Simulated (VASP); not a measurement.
A run of VASP 6.6.1 is set up as follows.

The input INCAR:

```
SYSTEM = ZrTeSe
PREC = Accurate ; ENCUT = 450
EDIFF = 1E-7 ; ISMEAR = 0
SIGMA = 0.02 ; LREAL = .FALSE.
LASPH = .TRUE. ; NELM = 120
ALGO = Normal ; ISIF = 2
LWAVE = .FALSE. ; LCHARG = .FALSE.
LDIPOL = .TRUE. ; IDIPOL = 3
DIPOL = 0.5 0.5 0.500 ; GGA = PE
IVDW = 12 ; IBRION = 2
NSW = 60 ; EDIFFG = -0.01
GGA_COMPAT = .FALSE. ; NELMIN = 4
NELMDL = -8
```

Contents of KPOINTS:

```
regular mesh
0
G
  12 12 1
  0 0 0
```

POSCAR

```
ZrTeSe
1.0
    3.6158977368      0.0000000000      0.0000000000
   -1.8079488684      3.1314592975      0.0000000000
    0.0000000000      0.0000000000     32.0000000000
Zr Se Te
1 1 1
Direct
    0.0000000000      0.0000000000      0.5041685015
    0.3333333333      0.6666666667      0.5533646206
    0.3333333333      0.6666666667      0.4424668779
```

Potentials or basis: VASP PAW PBE potentials, release 64 (Zr_sv, Se, Te).

Command:

```bash
$ cat potpaw_PBE.64/Zr_sv/POTCAR potpaw_PBE.64/Se/POTCAR potpaw_PBE.64/Te/POTCAR > POTCAR
$ mpirun -np 1 vasp_std > vasp.out
```

(1) Predict the energy gained by relaxing.

(2) Predict the dispersion energy per atom.

(3) Predict the band gap on the k mesh.

Answers

(1) 13.0 meV/atom.

(2) -0.327 eV.

(3) zero (bands 12 and 13 overlap by 0.16 eV).

Caveat: the cell differs from its parent crystal (biaxial strain -0.040); spin-orbit coupling is left out, which moves the levels of the heavy elements.

The PBE+D3(BJ) relaxation behind this (3 atoms in its input) took 27 min of wall time on one MPI rank of Intel Xeon 8259CL. The host was shared, so the time is rough.
